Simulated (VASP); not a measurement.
# Mn (Fd-3m) in VASP: single point with LDA

Aim: the single point of Mn with LDA.

All numbers are computed with VASP 6.6.1; they aren't measurements. Logs are shortened: lines on timing, memory, paths and dates and some standing lists are left out, and cuts for length are marked.

**1. The cell of the first run**

Symmetry: Fd-3m, No. 227, cubic system. Conventional cell: a = 4.830 Å, b = 4.830 Å, c = 4.830 Å, α = 90.00°, β = 90.00°, γ = 90.00°. Within 2.8 Å of Mn (site symmetry -43m) lie 4 Mn at 2.09 Å.

This isn't the form of Mn at room conditions, which is a 58-atom cubic cell.

**2. Single point, LDA (14.08 Å³/atom)**

Input file INCAR:

```
SYSTEM = Mn
ALGO = Normal ; EDIFF = 1E-6
ENCUT = 500 ; GGA_COMPAT = .FALSE.
ISIF = 2 ; ISMEAR = -1
LASPH = .TRUE. ; LCHARG = .FALSE.
LREAL = .FALSE. ; LWAVE = .FALSE.
NBANDS = 20 ; NELM = 120
PREC = Accurate ; SIGMA = 0.1
```

Input file KPOINTS:

```
k-points
0
G
  13 13 13
  0 0 0
```

Input file POSCAR:

```
Mn
1.0
    0.0000000000      2.4148680560      2.4148680560
    2.4148680560      0.0000000000      2.4148680560
    2.4148680560      2.4148680560      0.0000000000
Mn
2
Direct
    0.1250000000      0.1250000000      0.1250000000
    0.8750000000      0.8750000000      0.8750000000
```

Potentials or basis: VASP PAW LDA potentials, release 64 (Mn_pv).

Command:

```bash
$ cat potpaw_LDA.64/Mn_pv/POTCAR > POTCAR
$ mpirun -np 1 vasp_std > vasp.out
```

OUTCAR:

```text
SYSTEM = Mn
   EDIFF = 1E-6
   ENCUT = 500
   ISIF = 2
   ISMEAR = -1
   LASPH = .TRUE.
   LREAL = .FALSE.
   NELM = 120
   PREC = Accurate

 ion  position               nearest neighbor table
   1  0.125  0.125  0.125-   2 2.09   2 2.09   2 2.09   2 2.09
   2  0.875  0.875  0.875-   1 2.09   1 2.09   1 2.09   1 2.09

  LATTYP: Found a face centered cubic cell.
 ALAT       =     4.8297361120

  Lattice vectors:

 A1 = (   0.0000000000,   2.4148680560,   2.4148680560)
 A2 = (   2.4148680560,   0.0000000000,   2.4148680560)
 A3 = (   2.4148680560,   2.4148680560,   0.0000000000)

Analysis of symmetry for initial positions (statically):
=====================================================================
 Subroutine PRICEL returns:
 Original cell was already a primitive cell.

 Routine SETGRP: Setting up the symmetry group for a
 face centered cubic supercell.

 Subroutine GETGRP returns: Found 48 space group operations
 (whereof 12 operations were pure point group operations)
 out of a pool of 48 trial point group operations.

The static configuration has the point symmetry D_3d.
 The point group associated with its full space group is O_h .

Analysis of symmetry for dynamics (positions and initial velocities):
=====================================================================
 Subroutine PRICEL returns:
 Original cell was already a primitive cell.

 Routine SETGRP: Setting up the symmetry group for a
 face centered cubic supercell.

 Subroutine GETGRP returns: Found 48 space group operations
 (whereof 12 operations were pure point group operations)
 out of a pool of 48 trial point group operations.

The dynamic configuration has the point symmetry D_3d.
 The point group associated with its full space group is O_h .

 Subroutine INISYM returns: Found 48 space group operations
 (whereof 12 operations are pure point group operations),
 and found     1 'primitive' translations

----------------------------------------------------------------------------------------

                                     Primitive cell

  volume of cell :      28.1650

  direct lattice vectors                    reciprocal lattice vectors
     0.000000000  2.414868056  2.414868056    -0.207050650  0.207050650  0.207050650
     2.414868056  0.000000000  2.414868056     0.207050650 -0.207050650  0.207050650
     2.414868056  2.414868056  0.000000000     0.207050650  0.207050650 -0.207050650

  length of vectors
     3.415139156  3.415139156  3.415139156     0.358622245  0.358622245  0.358622245

  position of ions in fractional coordinates (direct lattice)
     0.125000000  0.125000000  0.125000000
     0.875000000  0.875000000  0.875000000

  ion indices of the primitive-cell ions
   primitive index   ion index
                 1           1
                 2           2

----------------------------------------------------------------------------------------

 KPOINTS: k-points

Automatic generation of k-mesh.
 Grid dimensions read from file:
 generate k-points for:   13   13   13

 Generating k-lattice:

  Cartesian coordinates                     Fractional coordinates (reciprocal lattice)
    -0.015926973  0.015926973  0.015926973     0.076923077  0.000000000  0.000000000
     0.015926973 -0.015926973  0.015926973     0.000000000  0.076923077  0.000000000
     0.015926973  0.015926973 -0.015926973     0.000000000  0.000000000  0.076923077

  Length of vectors
     0.027586327  0.027586327  0.027586327

  Shift w.r.t. Gamma in fractional coordinates (k-lattice)
     0.000000000  0.000000000  0.000000000

 Subroutine IBZKPT returns following result:
 ===========================================

 Found     84 irreducible k-points:

 Following reciprocal coordinates:
            Coordinates               Weight
  0.000000  0.000000  0.000000      1.000000
  0.076923  0.000000  0.000000      8.000000
  0.153846  0.000000  0.000000      8.000000
  0.230769  0.000000  0.000000      8.000000
  0.307692  0.000000  0.000000      8.000000
  0.384615  0.000000  0.000000      8.000000
[... 16 lines left out ...]
  0.384615  0.153846  0.000000     24.000000
  0.461538  0.153846  0.000000     24.000000
 [... further k-points ...]
   k-points           NKPTS =     84   k-points in BZ     NKDIM =     84   number of bands    NBANDS=     20
   number of dos      NEDOS =    301   number of ions     NIONS =      2
   total plane-waves  NPLWV =  21952
   dimension x,y,z NGX =    28 NGY =   28 NGZ =   28
   dimension x,y,z NGXF=    56 NGYF=   56 NGZF=   56
   ions per type =               2
   NGX,Y,Z   is equivalent  to a cutoff of  13.63, 13.63, 13.63 a.u.
   NGXF,Y,Z  is equivalent  to a cutoff of  27.26, 27.26, 27.26 a.u.
 SYSTEM =  Mn
   PREC   = accura    normal or accurate (medium, high low for compatibility)
   ISTART =      0    job   : 0-new  1-cont  2-samecut
   ICHARG =      2    charge: 1-file 2-atom 10-const
   ISPIN  =      1    spin polarized calculation?
   LNONCOLLINEAR =      F non collinear calculations
   LSORBIT =      F    spin-orbit coupling
   LASPH  =      T    aspherical Exc in radial PAW
   ENCUT  =  500.0 eV  36.75 Ry    6.06 a.u.   6.23  6.23  6.23*2*pi/ulx,y,z
   NELM   =    120;   NELMIN=  2; NELMDL= -5     # of ELM steps
   EDIFF  = 0.1E-05   stopping-criterion for ELM
   LREAL  =      F    real-space projection
   EDIFFG = 0.1E-04   stopping-criterion for IOM
   NSW    =      0    number of steps for IOM
   IBRION =     -1    ionic relax: 0-MD 1-quasi-New 2-CG
   NFREE  =      0    steps in history (QN), initial steepest desc. (CG)
   ISIF   =      2    stress and relaxation
   ISYM   =      2    0-nonsym 1-usesym 2-fastsym
   POTIM  = 0.5000    time-step for ionic-motion
   TEBEG  =    0.0;   TEEND  =   0.0 temperature during run
   PSTRESS=    0.0 pullay stress
   NELECT =      26.0000    total number of electrons
   NUPDOWN=      -1.0000    fix difference up-down
   EMIN   =  10.00;   EMAX   =-10.00  energy-range for DOS
   EFERMI =   0.00;   METHOD = LEGACY
   ISMEAR =    -1;   SIGMA  =   0.10  broadening in eV -4-tet -1-fermi 0-gaus
   EFERMI_NEDOS =   21; number of points for ismear=-14 and -15
   IALGO  =     38    algorithm
   IMIX   =      4    mixing-type and parameters
     AMIX     =   0.40;   BMIX     =  1.00
     AMIX_MAG =   1.60;   BMIX_MAG =  1.00
  volume/ion in A,a.u.               =      14.08        95.03
  Fermi-wavevector in a.u.,A,eV,Ry     =   1.594028  3.012276 34.571376  2.540924
  Thomas-Fermi vector in A             =   2.692166
   LORBIT       =      0    0 simple, 1 ext, 2 COOP (PROOUT), +10 PAW based schemes
   GGA     = CA    functional components
   LHFCALC =     F    Hartree Fock is set to
   AEXX    =    0.0000 exact exchange contribution
   IVDW    =     0    specifies the selected vdW correction
   LEPSILON=     F    determine dielectric tensor
   LRPA    =     F    only Hartree local field effects (RPA)
 non-spin polarized calculation
  energy-cutoff  :      500.00
  volume of cell :       28.17
 maximum number of plane-waves:       725
 NGX is ok and might be reduce to    28

 number of electron      26.0000025 magnetization

 Free energy of the ion-electron system (eV)
  ---------------------------------------------------
  ext. energy  EPLUGINS =         0.00000000
  ---------------------------------------------------
  free energy    TOTEN  =       -17.38052321 eV

  energy without entropy =      -17.31347916  energy(sigma->0) =      -17.34700118

 E-fermi :   6.6471     XC(G=0): -12.4197

 val. band max:        6.6439951334   @ k =  -0.4615   0.4615   0.0000
 cond. band min:       6.6588262417   @ k =  -0.3077   0.3846   0.1538
 fundamental gap:      0.0148311083
 Fermi energy:         6.6471093552

 k-point     1 :       0.0000    0.0000    0.0000
  band No.  band energies     occupation
      1     -40.9353      2.00000
      2     -40.9353      2.00000
      3     -40.9353      2.00000
      4     -40.0464      2.00000
      5     -40.0464      2.00000
      6     -40.0464      2.00000
[... 12 lines left out ...]
     19      21.8961      0.00000
     20      21.8961      0.00000

 k-point     2 :       0.0769    0.0000    0.0000
  band No.  band energies     occupation
      1     -40.9422      2.00000
      2     -40.9422      2.00000
      3     -40.9355      2.00000
      4     -40.0475      2.00000
      5     -40.0394      2.00000
      6     -40.0394      2.00000
[... 12 lines left out ...]
     19      21.2274      0.00000
     20      21.2274      0.00000

 k-point     3 :       0.1538    0.0000    0.0000
  band No.  band energies     occupation
      1     -40.9607      2.00000
      2     -40.9607      2.00000
      3     -40.9363      2.00000
      4     -40.0505      2.00000
      5     -40.0206      2.00000
      6     -40.0206      2.00000
[... 12 lines left out ...]
     19      20.4670      0.00000
     20      20.4670      0.00000

 k-point     4 :       0.2308    0.0000    0.0000
  band No.  band energies     occupation
      1     -40.9856      2.00000
      2     -40.9856      2.00000
      3     -40.9382      2.00000
      4     -40.0541      2.00000
      5     -39.9953      2.00000
      6     -39.9953      2.00000
[... 12 lines left out ...]
     19      19.7985      0.00000
     20      19.7985      0.00000

 k-point     5 :       0.3077    0.0000    0.0000
  band No.  band energies     occupation
      1     -41.0107      2.00000
      2     -41.0107      2.00000
      3     -40.9409      2.00000
      4     -40.0572      2.00000
      5     -39.9698      2.00000
      6     -39.9698      2.00000
[... 12 lines left out ...]
     19      19.2403      0.00000
     20      19.2403      0.00000
[... 353 lines left out ...]
      6     -39.9650      2.00000
[... 12 lines left out ...]
     19      17.5274      0.00000
     20      19.2760      0.00000

 k-point    22 :       0.3077    0.1538    0.0000
  band No.  band energies     occupation
      1     -41.0480      2.00000
      2     -41.0404      2.00000
      3     -40.8473      2.00000
      4     -40.1469      2.00000
      5     -39.9404      2.00000
      6     -39.9360      2.00000
[... 12 lines left out ...]
     19      16.9217      0.00000
     20      18.3930      0.00000

 k-point    23 :       0.3846    0.1538    0.0000
  band No.  band energies     occupation
      1     -41.0793      2.00000
      2     -41.0591      2.00000
      3     -40.8330      2.00000
      4     -40.1629      2.00000
      5     -39.9214      2.00000
      6     -39.9075      2.00000
[... 12 lines left out ...]
     19      16.5923      0.00000
     20      17.3923      0.00000

 k-point    24 :       0.4615    0.1538    0.0000
  band No.  band energies     occupation
      1     -41.1049      2.00000
      2     -41.0681      2.00000
      3     -40.8245      2.00000
      4     -40.1723      2.00000
      5     -39.9121      2.00000
      6     -39.8844      2.00000
[... 12 lines left out ...]
     19      16.5241      0.00000
     20      16.5943      0.00000

 [... further k-points ...]

------------------------ aborting loop because EDIFF is reached ----------------------------------------

  FORCE on cell =-STRESS in cart. coord.  units (eV):
  Direction    XX          YY          ZZ          XY          YZ          ZX
  --------------------------------------------------------------------------------------
  -------------------------------------------------------------------------------------
  Total        0.1778107      0.1778107      0.1778107      0.0000000     -0.0000000     -0.0000000
  in kB       10.1148207     10.1148207     10.1148207      0.0000000     -0.0000000     -0.0000000
  external PRESSURE =      10.1148207 kB  Pullay stress =       0.0000000 kB

 VOLUME and BASIS-vectors are now :
 -----------------------------------------------------------------------------
  energy-cutoff  :      500.00
  volume of cell :       28.17
      direct lattice vectors                 reciprocal lattice vectors
     0.000000000  2.414868056  2.414868056    -0.207050650  0.207050650  0.207050650
     2.414868056  0.000000000  2.414868056     0.207050650 -0.207050650  0.207050650
     2.414868056  2.414868056  0.000000000     0.207050650  0.207050650 -0.207050650

 POSITION                                       TOTAL-FORCE (eV/Angst)
 -----------------------------------------------------------------------------------
      0.60372      0.60372      0.60372        -0.000000      0.000000     -0.000000
      4.22602      4.22602      4.22602         0.000000     -0.000000      0.000000
 -----------------------------------------------------------------------------------
    total drift:                                0.000000     -0.000000     -0.000000

  FREE ENERGIE OF THE ION-ELECTRON SYSTEM (eV)
  ---------------------------------------------------
  free  energy   TOTEN  =       -17.3805232056 eV

  energy  without entropy=      -17.3134791568  energy(sigma->0) =      -17.34700118
```

It took 31 s on 1 thread of Intel Xeon 8481C, shared host; peak memory 0.16 GiB.

Results:

* Free energy: -17.3805 eV
* Pressure: 1.0 GPa
* Band gap on the k mesh: zero (bands 13 and 14 overlap by 0.64 eV)

Caveat: atoms lie so close that the PAW spheres overlap strongly, which falsifies energies and pressures; the run has no spin polarisation.
